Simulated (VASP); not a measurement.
# C (Cmmm) in VASP: notebook

The runs below take C through single point, with PBE+D3(BJ).

All numbers are computed with VASP 6.6.1; they aren't measurements. Logs are shortened: lines on timing, memory, paths and dates and some standing lists are left out, and cuts for length are marked.

### Step 1. The cell of the first run

The structure is orthorhombic, space group Cmmm (No. 65). Conventional cell: a = 2.424 Å, b = 4.198 Å, c = 3.512 Å, α = 90.00°, β = 90.00°, γ = 90.00°. Within 1.8 Å of C (site symmetry m2m) lie 3 C at 1.38 to 1.44 Å.

### Step 2. Single point, PBE+D3(BJ) (atoms displaced along a vibrational mode, the cell strained)

Input file INCAR:

```
SYSTEM = C
ALGO = Normal
EDIFF = 1E-6
ENCUT = 520
GGA = PE
ISIF = 2
ISMEAR = 0
IVDW = 12
LASPH = .TRUE.
LCHARG = .TRUE.
LELF = .TRUE.
LREAL = .FALSE.
LVHAR = .TRUE.
LWAVE = .FALSE.
NBANDS = 11
NELM = 80
PREC = Accurate
SIGMA = 0.15
```

Input file KPOINTS:

```
k-points
0
G
  21 21 12
  0 0 0
```

Input file POSCAR:

```
C
1.0
    2.4235002309      0.0000000000      0.0000000000
   -1.2117501155      2.0988127660      0.0000000000
    0.0000000000      0.0000000000      3.5123178780
C
2
Direct
    0.3286483037      0.6572966074      0.0000000000
    0.6713516963      0.3427033926      0.0000000000
```

Potentials or basis: VASP PAW PBE potentials, release 64 (C).

The run is started by

```console
$ cat potpaw_PBE.64/C/POTCAR > POTCAR
$ mpirun -np 1 vasp_std > vasp.out
```

OUTCAR:

```text
SYSTEM = C
   EDIFF = 1E-6
   ENCUT = 520
   GGA = PE
   ISIF = 2
   ISMEAR = 0
   IVDW = 12
   LASPH = .TRUE.
   LREAL = .FALSE.
   NELM = 80
   PREC = Accurate
 IVDW          = 12

 ion  position               nearest neighbor table
   1  0.329  0.657  0.000-   2 1.38   2 1.38   2 1.44
   2  0.671  0.343  0.000-   1 1.38   1 1.38   1 1.44

  LATTYP: Found a hexagonal cell.
 ALAT       =     2.4235002309
 C/A-ratio  =     1.4492748271

  Lattice vectors:

 A1 = (   2.4235002309,   0.0000000000,   0.0000000000)
 A2 = (  -1.2117501155,   2.0988127660,   0.0000000000)
 A3 = (   0.0000000000,   0.0000000000,   3.5123178780)

Analysis of symmetry for initial positions (statically):
=====================================================================
 Subroutine PRICEL returns:
 Original cell was already a primitive cell.

 Routine SETGRP: Setting up the symmetry group for a
 hexagonal supercell.

 Subroutine GETGRP returns: Found  8 space group operations
 (whereof  8 operations were pure point group operations)
 out of a pool of 24 trial point group operations.

The static configuration has the point symmetry D_2h.

Analysis of symmetry for dynamics (positions and initial velocities):
=====================================================================
 Subroutine PRICEL returns:
 Original cell was already a primitive cell.

 Routine SETGRP: Setting up the symmetry group for a
 hexagonal supercell.

 Subroutine GETGRP returns: Found  8 space group operations
 (whereof  8 operations were pure point group operations)
 out of a pool of 24 trial point group operations.

The dynamic configuration has the point symmetry D_2h.

 Subroutine INISYM returns: Found  8 space group operations
 (whereof  8 operations are pure point group operations),
 and found     1 'primitive' translations

----------------------------------------------------------------------------------------

                                     Primitive cell

  volume of cell :      17.8653

  direct lattice vectors                    reciprocal lattice vectors
     2.423500231  0.000000000  0.000000000     0.412626328  0.238229921  0.000000000
    -1.211750115  2.098812766  0.000000000     0.000000000  0.476459843  0.000000000
     0.000000000  0.000000000  3.512317878     0.000000000  0.000000000  0.284712271

  length of vectors
     2.423500231  2.423500231  3.512317878     0.476459843  0.476459843  0.284712271

  position of ions in fractional coordinates (direct lattice)
     0.328648304  0.657296607  0.000000000
     0.671351696  0.342703393  0.000000000

  ion indices of the primitive-cell ions
   primitive index   ion index
                 1           1
                 2           2

----------------------------------------------------------------------------------------

 KPOINTS: k-points

Automatic generation of k-mesh.
 Grid dimensions read from file:
 generate k-points for:   21   21   12

 Generating k-lattice:

  Cartesian coordinates                     Fractional coordinates (reciprocal lattice)
     0.019648873  0.011344282  0.000000000     0.047619048  0.000000000  0.000000000
     0.000000000  0.022688564  0.000000000     0.000000000  0.047619048  0.000000000
     0.000000000  0.000000000  0.023726023     0.000000000  0.000000000  0.083333333

  Length of vectors
     0.022688564  0.022688564  0.023726023

  Shift w.r.t. Gamma in fractional coordinates (k-lattice)
     0.000000000  0.000000000  0.000000000

 Subroutine IBZKPT returns following result:
 ===========================================

 Found    847 irreducible k-points:

 Following reciprocal coordinates:
            Coordinates               Weight
  0.000000  0.000000  0.000000      1.000000
  0.047619  0.000000  0.000000      4.000000
  0.000000  0.047619  0.000000      2.000000
  0.095238  0.000000  0.000000      4.000000
  0.000000  0.095238  0.000000      2.000000
  0.142857  0.000000  0.000000      4.000000
[... 16 lines left out ...]
 -0.095238  0.047619  0.000000      2.000000
  0.095238  0.047619  0.000000      4.000000
 [... further k-points ...]
   k-points           NKPTS =    847   k-points in BZ     NKDIM =    847   number of bands    NBANDS=     11
   number of dos      NEDOS =    301   number of ions     NIONS =      2
   total plane-waves  NPLWV =   9072
   dimension x,y,z NGX =    18 NGY =   18 NGZ =   28
   dimension x,y,z NGXF=    36 NGYF=   36 NGZF=   56
   ions per type =               2
   NGX,Y,Z   is equivalent  to a cutoff of  12.35, 12.35, 13.25 a.u.
   NGXF,Y,Z  is equivalent  to a cutoff of  24.70, 24.70, 26.51 a.u.
 SYSTEM =  C
   PREC   = accura    normal or accurate (medium, high low for compatibility)
   ISTART =      0    job   : 0-new  1-cont  2-samecut
   ICHARG =      2    charge: 1-file 2-atom 10-const
   ISPIN  =      1    spin polarized calculation?
   LNONCOLLINEAR =      F non collinear calculations
   LSORBIT =      F    spin-orbit coupling
   LASPH  =      T    aspherical Exc in radial PAW
   ENCUT  =  520.0 eV  38.22 Ry    6.18 a.u.   4.51  4.51  6.53*2*pi/ulx,y,z
   NELM   =     80;   NELMIN=  2; NELMDL= -5     # of ELM steps
   EDIFF  = 0.1E-05   stopping-criterion for ELM
   LREAL  =      F    real-space projection
[... 7 lines left out ...]
   TEBEG  =    0.0;   TEEND  =   0.0 temperature during run
   PSTRESS=    0.0 pullay stress
   NELECT =       8.0000    total number of electrons
   NUPDOWN=      -1.0000    fix difference up-down
   EMIN   =  10.00;   EMAX   =-10.00  energy-range for DOS
   EFERMI =   0.00;   METHOD = LEGACY
   ISMEAR =     0;   SIGMA  =   0.15  broadening in eV -4-tet -1-fermi 0-gaus
   EFERMI_NEDOS =   21; number of points for ismear=-14 and -15
   IALGO  =     38    algorithm
   IMIX   =      4    mixing-type and parameters
     AMIX     =   0.40;   BMIX     =  1.00
     AMIX_MAG =   1.60;   BMIX_MAG =  1.00
  volume/ion in A,a.u.               =       8.93        60.28
  Fermi-wavevector in a.u.,A,eV,Ry     =   1.252472  2.366829 21.343265  1.568686
  Thomas-Fermi vector in A             =   2.386371
   LORBIT       =      0    0 simple, 1 ext, 2 COOP (PROOUT), +10 PAW based schemes
   GGA     = PE    functional components
   LHFCALC =     F    Hartree Fock is set to
   AEXX    =    0.0000 exact exchange contribution
   IVDW    =    12    specifies the selected vdW correction
   LEPSILON=     F    determine dielectric tensor
   LRPA    =     F    only Hartree local field effects (RPA)
 non-spin polarized calculation
 Gauss-broadening in eV      SIGMA  =   0.15
  energy-cutoff  :      520.00
  volume of cell :       17.87
 maximum number of plane-waves:       494
 NGX is ok and might be reduce to    18

 number of electron       8.0000000 magnetization

 Free energy of the ion-electron system (eV)
  ---------------------------------------------------
  ext. energy  EPLUGINS =         0.00000000
  ---------------------------------------------------
  free energy    TOTEN  =       -18.33139994 eV

  energy without entropy =      -18.33101524  energy(sigma->0) =      -18.33120759

 E-fermi :   4.6037     XC(G=0): -10.0907

 val. band max:        4.5799780967   @ k =   0.3333   0.3333   0.1667
 cond. band min:       4.6160435858   @ k =   0.3333   0.3333   0.3333
 fundamental gap:      0.0360654891
 Fermi energy:         4.6037413982

 k-point     1 :       0.0000    0.0000    0.0000
  band No.  band energies     occupation
      1     -15.4260      2.00000
      2      -2.5590      2.00000
      3       0.9857      2.00000
      4       2.2305      2.00000
      5       8.3503      0.00000
      6      12.4433      0.00000
      7      14.0494      0.00000
      8      16.8461      0.00000
      9      18.1760      0.00000
     10      27.4570      0.00000
     11      28.9046      0.00000

 k-point     2 :       0.0476    0.0000    0.0000
  band No.  band energies     occupation
      1     -15.3705      2.00000
      2      -2.4935      2.00000
      3       0.8001      2.00000
      4       2.0683      2.00000
      5       8.4190      0.00000
      6      12.6193      0.00000
      7      14.1420      0.00000
      8      16.6474      0.00000
      9      18.2667      0.00000
     10      27.6359      0.00000
     11      28.8381      0.00000

 k-point     3 :       0.0000    0.0476    0.0000
  band No.  band energies     occupation
      1     -15.3700      2.00000
      2      -2.4950      2.00000
      3       0.8806      2.00000
      4       1.9759      2.00000
      5       8.4174      0.00000
      6      12.5251      0.00000
      7      14.2772      0.00000
      8      16.6648      0.00000
      9      18.2465      0.00000
     10      27.6255      0.00000
     11      28.7928      0.00000

 k-point     4 :       0.0952    0.0000    0.0000
  band No.  band energies     occupation
      1     -15.2044      2.00000
      2      -2.2977      2.00000
      3       0.2636      2.00000
      4       1.6378      2.00000
      5       8.6254      0.00000
      6      13.0001      0.00000
      7      14.4924      0.00000
      8      16.0770      0.00000
      9      18.5494      0.00000
     10      28.1198      0.00000
     11      28.5744      0.00000
[... 239 lines left out ...]
 k-point    22 :       0.0476    0.0476    0.0000
  band No.  band energies     occupation
      1     -15.2588      2.00000
      2      -2.3659      2.00000
      3       0.5861      2.00000
      4       1.6044      2.00000
      5       8.5538      0.00000
      6      12.7323      0.00000
      7      14.5990      0.00000
      8      16.2963      0.00000
      9      18.4211      0.00000
     10      27.9460      0.00000
     11      28.5730      0.00000

 k-point    23 :      -0.0952    0.0476    0.0000
  band No.  band energies     occupation
      1     -15.2602      2.00000
      2      -2.3613      2.00000
      3       0.3873      2.00000
      4       1.8322      2.00000
      5       8.5584      0.00000
      6      13.0461      0.00000
      7      14.1758      0.00000
      8      16.2472      0.00000
      9      18.4764      0.00000
     10      27.9760      0.00000
     11      28.7174      0.00000

 k-point    24 :       0.0952    0.0476    0.0000
  band No.  band energies     occupation
      1     -15.0371      2.00000
      2      -2.1074      2.00000
      3      -0.0762      2.00000
      4       1.0758      2.00000
      5       8.8286      0.00000
      6      13.0590      0.00000
      7      15.1501      0.00000
      8      15.5872      0.00000
      9      18.8224      0.00000
     10      28.0623      0.00000
     11      28.4851      0.00000

 [... further k-points ...]

------------------------ aborting loop because EDIFF is reached ----------------------------------------

 Edisp (eV)   -0.29490

 E8    (eV) :    -0.0830

  FORCE on cell =-STRESS in cart. coord.  units (eV):
  Direction    XX          YY          ZZ          XY          YZ          ZX
  --------------------------------------------------------------------------------------
  -------------------------------------------------------------------------------------
  Total       3.37528     2.12746     0.03680    -0.00000     0.00000     0.00000
  in kB     302.69817   190.79274     3.30031    -0.00000     0.00000     0.00000
  external pressure =      165.60 kB  Pullay stress =        0.00 kB

 VOLUME and BASIS-vectors are now :
 -----------------------------------------------------------------------------
  energy-cutoff  :      520.00
  volume of cell :       17.87
      direct lattice vectors                 reciprocal lattice vectors
     2.423500231  0.000000000  0.000000000     0.412626328  0.238229921  0.000000000
    -1.211750115  2.098812766  0.000000000     0.000000000  0.476459843  0.000000000
     0.000000000  0.000000000  3.512317878     0.000000000  0.000000000  0.284712271

 POSITION                                       TOTAL-FORCE (eV/Angst)
 -----------------------------------------------------------------------------------
     -0.00000      1.37954      0.00000        -0.000000      2.288595     -0.000000
      1.21175      0.71927      0.00000         0.000000     -2.288595      0.000000
 -----------------------------------------------------------------------------------
    total drift:                               -0.000000      0.000000      0.000000

  FREE ENERGIE OF THE ION-ELECTRON SYSTEM (eV)
  ---------------------------------------------------
  free  energy   TOTEN  =       -18.6262995005 eV

  energy  without entropy=      -18.6259148023  energy(sigma->0) =      -18.62610715
```

Run time: 70 s. Hardware: 1 thread of Intel Xeon Platinum 8559C (Emerald Rapids), shared host; peak memory 0.24 GiB.

What came out:

| Property | Result |
| --- | --- |
| Free energy | -18.6263 eV |
| Pressure | 16.6 GPa |
| Largest force | 2.289 eV/Å |
| Band gap on the k mesh | zero (bands 4 and 5 overlap by 0.46 eV) |
| Dispersion energy per atom | -0.147 eV |

Forces in eV/Å, atoms in the order of the input:
```
C    0.000  2.289  0.000
C    0.000 -2.289  0.000
```

Levels at points of the mesh, in eV from the Fermi level:
```csv
k point,band 1,band 2,band 3,band 4,band 5,band 6,band 7,band 8
"(0.00, 0.00, 0.00)",-20.03,-7.16,-3.62,-2.37,3.75,7.84,9.45,12.24
"(0.00, 0.00, 0.50)",-19.83,-8.69,-3.60,-2.35,7.90,9.35,9.52,11.96
```

Caveat: the cell differs from its parent crystal (atoms displaced along a vibrational mode, the cell strained); the stress differs along the axes, from 0 to 30 GPa; forces of over 1 eV/Å act on the atoms, so gaps and moduli don't describe the material at rest.

[end of part 1 of 3]

The gap in the log of VASP goes by the Fermi energy; the results here count the filled bands.